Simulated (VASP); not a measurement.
Be2H, 6 atoms in the cell. The structure is hexagonal, space group P6/mmm (No. 191). Conventional cell: a = 4.249 Å, b = 4.249 Å, c = 7.291 Å, α = 90.00°, β = 90.00°, γ = 120.00°. Within 2.8 Å of Be (site symmetry mmm) lie 6 Be at 2.12 Å. Be (site symmetry 6/mmm) has 6 Be at 2.12 Å within 2.8 Å. Within 1.0 Å of H (site symmetry 6mm) lie 1 H at 0.75 Å. The cell was generated, and may not be a known phase.

```yaml
Program: VASP 6.6.1
Task: single point
Functional: PBE
Potentials_or_basis: VASP PAW PBE potentials, release 64 (Be, H)
Cutoff: 520 eV
k_mesh: 6 × 6 × 4
Occupations: gaussian, width 0.1 eV
Spin: no spin polarisation
Dipole_correction: no
Further_INCAR_settings: ALGO = Normal; EDIFF = 1e-07; NBANDS = 14
```

Potentials or basis: VASP PAW PBE potentials, release 64 (Be, H).

The run is started by

```console
$ cat potpaw_PBE.64/Be/POTCAR potpaw_PBE.64/H/POTCAR > POTCAR
$ mpirun -np 1 vasp_std > vasp.out
```

Hardware: 1 thread of Intel Xeon 8259CL, on a shared host.

Problem. How long does it take, and how much memory?

Solution. Run time: 38 s on 1 thread of Intel Xeon 8259CL, on a shared host, peak memory 0.2 GiB. Counts: scf iterations 16, k points 21.
